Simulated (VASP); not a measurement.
Wanted: the native input for a VASP 6.6.1 run.

```
Task                   : single point
Functional             : PBEsol
Potentials or basis    : VASP PAW PBE potentials, release 64 (Ca_sv)
Cutoff                 : 520 eV
k mesh                 : 10 × 10 × 10
Occupations            : gaussian, width 0.1 eV
Spin                   : no spin polarisation
Dipole correction      : no
Further INCAR settings : ALGO = Fast; EDIFF = 1e-06; NBANDS = 17
```

The structure of Ca lies in POSCAR:

```
Ca
1.0
    4.5006212867      0.0000000000      0.0000000000
    0.0000000000      4.5006212867      0.0000000000
    0.0000000000      0.0000000000      4.0570300341
Ca
2
Direct
    0.0000000000      0.0000000000      0.5000000000
    0.5000000000      0.5000000000      0.0000000000
```

This cell differs from its parent crystal: biaxial strain in the a-b plane: +4.0 %, then relaxed in part.

One way to write it, as run:

INCAR

```
SYSTEM = Ca
  PREC = Accurate
  ENCUT = 520
  EDIFF = 1E-6
  ISMEAR = 0
  SIGMA = 0.1
  LREAL = .FALSE.
  LASPH = .TRUE.
  NELM = 100
  ALGO = Fast
  ISIF = 2
  LWAVE = .FALSE.
  LCHARG = .FALSE.
  GGA = PS
  NBANDS = 17
```

KPOINTS

```
Automatic mesh
0
G
  10 10 10
  0 0 0
```

Potentials or basis: VASP PAW PBE potentials, release 64 (Ca_sv).

Command:

```console
$ cat potpaw_PBE.64/Ca_sv/POTCAR > POTCAR
$ mpirun -np 1 vasp_std > vasp.out
```

It gave:

| Item | Value |
| --- | --- |
| Pressure | -0.3 GPa |
| Band gap on the k mesh | zero (bands 10 and 11 overlap by 0.52 eV) |

Caveat: the cell differs from its parent crystal (biaxial strain in the a-b plane: +4.0 %, then relaxed in part); the PAW data sets were made with another functional, which shifts forces and pressure a little.

Run time: 65 s on 1 thread of Intel(R) Xeon(R) 6975P-C (Granite Rapids), on a shared host, peak memory 0.29 GiB.
